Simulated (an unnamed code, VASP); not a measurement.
**Two plane-wave programs on Pb2O**

```
Pb O
1.0
     5.27017    0.00000    0.00000
     0.00000    5.27017    0.00000
     0.00000    0.00000    5.27017
Pb O
4 2
Direct
  0.25000 0.25000 0.25000
  0.75000 0.75000 0.25000
  0.25000 0.75000 0.75000
  0.75000 0.25000 0.75000
  0.00000 0.00000 0.00000
  0.50000 0.50000 0.50000
```

Alike in both runs: task single point; functional PBEsol; k mesh 8 × 8 × 8; occupations gaussian, width 0.1 eV; no spin polarisation.

```csv
,VASP,unnamed code
version,VASP 6.6.1,unnamed code
potentials or method,"VASP PAW PBE potentials, release 64 (Pb_d, O)","scalar-relativistic, plane waves, PAW"
plane-wave cutoff (eV),520,420
valence electrons in the cell,68,68
```

|  | VASP | unnamed code | unnamed code less VASP |
| --- | --- | --- | --- |
| gap on the k mesh at the Fermi level (eV) | none | none | - |
| pressure (GPa) | 3.8 | 3.8 | -0.03 |

VASP's potentials were made for PBE, not for PBEsol. A gap of «none» marks a metal or a gap that the smearing closes. The functional is the same, so the differences come from potentials, cutoffs and numerics.

Neither program's run includes spin-orbit coupling.

Cost of the runs:

|  | VASP | unnamed code |
| --- | --- | --- |
| wall time | not given | 9.9 s |
| run on | 1 core | 1 thread |
| processor | Intel Xeon 8259CL | Arm Neoverse V2 |
| launch command | `mpirun -np 1 vasp_std > vasp.out` | `dft run input.yaml --threads 1 --pin off --max-ram 2560MiB --backend cpu --events-out ev --progress --plain --runs-dir out` |

Each run was timed once on a host shared with other jobs, which can slow it. A time includes anything else that the run computed. The unnamed code was a development build.
